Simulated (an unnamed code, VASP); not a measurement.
## SiO2 in VASP and in the unnamed code

The input INCAR:

```
  PREC = Accurate
  ENCUT = 520
  EDIFF = 1E-6
  ISMEAR = 0
  SIGMA = 0.02
  LREAL = False
  LASPH = True
  NELM = 100
  ALGO = Normal
  ISIF = 2
  LWAVE = False
  LCHARG = False
  GGA = CA
  IBRION = 2
  NSW = 70
  EDIFFG = -0.002
```

KPOINTS

```
Automatic mesh
0
Gamma
  6 6 8
```

The input POSCAR:

```
SiO2
1.0
    4.1865000000      0.0000000000      0.0000000000
    0.0000000000      4.1865000000      0.0000000000
    0.0000000000      0.0000000000      2.6684000000
Si O
2 4
Direct
    0.0000000000      0.0000000000      0.0000000000
    0.5000000000      0.5000000000      0.5000000000
    0.3059000000      0.3059000000      0.0000000000
    0.1941000000      0.8059000000      0.5000000000
    0.6941000000      0.6941000000      0.0000000000
    0.8059000000      0.1941000000      0.5000000000
```

Input for the unnamed code:

```yaml
crystal:
  lattice:
    - [4.1865, 0.0, 0.0]
    - [0.0, 4.1865, 0.0]
    - [0.0, 0.0, 2.6684]
  atoms:
    - { symbol: Si, position: [0.0, 0.0, 0.0] }
    - { symbol: Si, position: [0.5, 0.5, 0.5] }
    - { symbol: O, position: [0.3059, 0.3059, 0.0] }
    - { symbol: O, position: [0.1941, 0.8059, 0.5] }
    - { symbol: O, position: [0.6941, 0.6941, 0.0] }
    - { symbol: O, position: [0.8059, 0.1941, 0.5] }
basis:
  ecutwfc: 420
kpoints:
  mp_grid: { grid: [6, 6, 8] }
hamiltonian:
  xc: lda
  pseudopotentials: { kind: paw, paw: { folder: soft_1 } }
scf:
  occupations: { method: gaussian, width: 0.02 }
output:
  forces: true
  stress: true
  eigenvalues: true
relax:
  adjacent_minimum: "off"
  f_tol: 0.002
  max_steps: 50
```

Alike in both runs: task relaxation of the atoms; functional LDA; k mesh 6 × 6 × 8; occupations gaussian, width 0.02 eV; no spin polarisation.

|  | VASP | unnamed code |
| --- | --- | --- |
| version | VASP 6.6.1 | unnamed code |
| potentials or method | VASP PAW LDA potentials, release 64 (Si, O), cutoff 520 eV | scalar-relativistic, plane waves, PAW |
| valence electrons in the cell | 32 | 32 |

```csv
,VASP,unnamed code,unnamed code less VASP
"gap on the k mesh at the Fermi level, each at its own relaxed structure (eV)",5.54,5.54,+0.006
```

LDA's correlation is that of Perdew and Zunger in VASP and of Perdew and Wang (1992) in the unnamed code. The unnamed code's warnings: stress scf threshold loose.

Run times:

- unnamed code: 3 s of wall time on 4 threads of an AMD EPYC 7R43 (Zen 3), started by `dft run input.yaml --threads 4 --pin off --max-ram 12288MiB --backend cpu --events-out ev --progress --plain --runs-dir out`.

Each run was timed once on a shared host, so it is rough. The unnamed code's time covers its whole relaxation, of 4 steps. The unnamed code was a development build. These times show the scale of the cost.
